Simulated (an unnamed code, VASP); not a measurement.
**Mo3F: VASP beside the unnamed code**

Contents of INCAR:

```
PREC = Accurate
ENCUT = 520
EDIFF = 1E-7
ISMEAR = 0
SIGMA = 0.1
LREAL = False
LASPH = True
NELM = 150
ALGO = Normal
ISIF = 2
LWAVE = False
LCHARG = False
ISPIN = 2
MAGMOM = 0 0 0 1
LORBIT = 11
LMAXMIX = 4
LDIPOL = True
IDIPOL = 3
DIPOL = 0.5 0.5 0.332
GGA = PE
NBANDS = 36
```

File KPOINTS:

```
regular mesh
0
Gamma
  10 10 1
```

File POSCAR:

```
Mo3F
1.0
    2.7370454666      0.0000000000      0.0000000000
   -0.9123484889      2.5805112132      0.0000000000
    0.0000000000      0.0000000000     21.3082440453
Mo F
3 1
Direct
    0.5000000000      0.5000000000      0.1877207710
    0.0000000000      0.0000000000      0.2888166432
    0.5000000000      0.5000000000      0.3899074944
    0.8333333333      0.5000000000      0.4621799912
```

Input for the unnamed code:

```yaml
crystal:
  lattice:
    - [2.7370454666, 0.0, 0.0]
    - [-0.9123484889, 2.5805112132, 0.0]
    - [0.0, 0.0, 21.3082440453]
  atoms:
    - { symbol: Mo, position: [0.5, 0.5, 0.187720771] }
    - { symbol: Mo, position: [0.0, 0.0, 0.2888166432] }
    - { symbol: Mo, position: [0.5, 0.5, 0.3899074944] }
    - { symbol: F, position: [0.8333333333, 0.5, 0.4621799912], spin: 1.0 }
basis:
  ecutwfc: 420
kpoints:
  mp_grid: { grid: [10, 10, 1] }
hamiltonian:
  xc: pbe
  pseudopotentials: { kind: paw, paw: { folder: soft_1 } }
scf:
  occupations: { method: gaussian, width: 0.1 }
output:
  forces: true
  eigenvalues: true
  populations: true
magnetization:
  spin_polarized: true
efield:
  axis: 3
  dipole_correction: true
  ramp_width: 0.04
```

Alike in both runs: task single point; functional PBE; k mesh 10 × 10 × 1; occupations gaussian, width 0.1 eV; collinear spin.

```csv
,VASP,unnamed code
version,VASP 6.6.1,unnamed code
potentials or method,"VASP PAW PBE potentials, release 64 (Mo_sv, F)","scalar-relativistic, plane waves, PAW"
plane-wave cutoff (eV),520,420
valence electrons in the cell,49,49
```

|  | VASP | unnamed code | unnamed code less VASP |
| --- | --- | --- | --- |
| gap on the k mesh at the Fermi level (eV) | none | none | - |
| rms of the force components (eV/Å) | 2.117 | 2.031 | -0.0860 |
| net moment per atom (μB) | 0.00 | 0.00 | 0.000 |

Atom by atom the forces differ by 0.087 eV/Å (rms over components). A gap of «none» marks a metal or a gap that the smearing closes. The unnamed code's warnings: seeded moment not kept.

Cost of the runs:

|  | VASP | unnamed code |
| --- | --- | --- |
| wall time | not given | 37 s |
| run on | 1 core | 1 thread |
| processor | virtual AMD Turin | Intel Xeon 6975P-C (Granite Rapids) |
| launch command | `mpirun -np 1 vasp_std > vasp.out` | `dft run input.yaml --threads 1 --pin off --max-ram 3072MiB --backend cpu --events-out ev --progress --plain --runs-dir out` |

Each time is that of a single run on a shared host, so it is rough. A time includes anything else that the run computed. The unnamed code was a development build. These times show the scale of the cost.
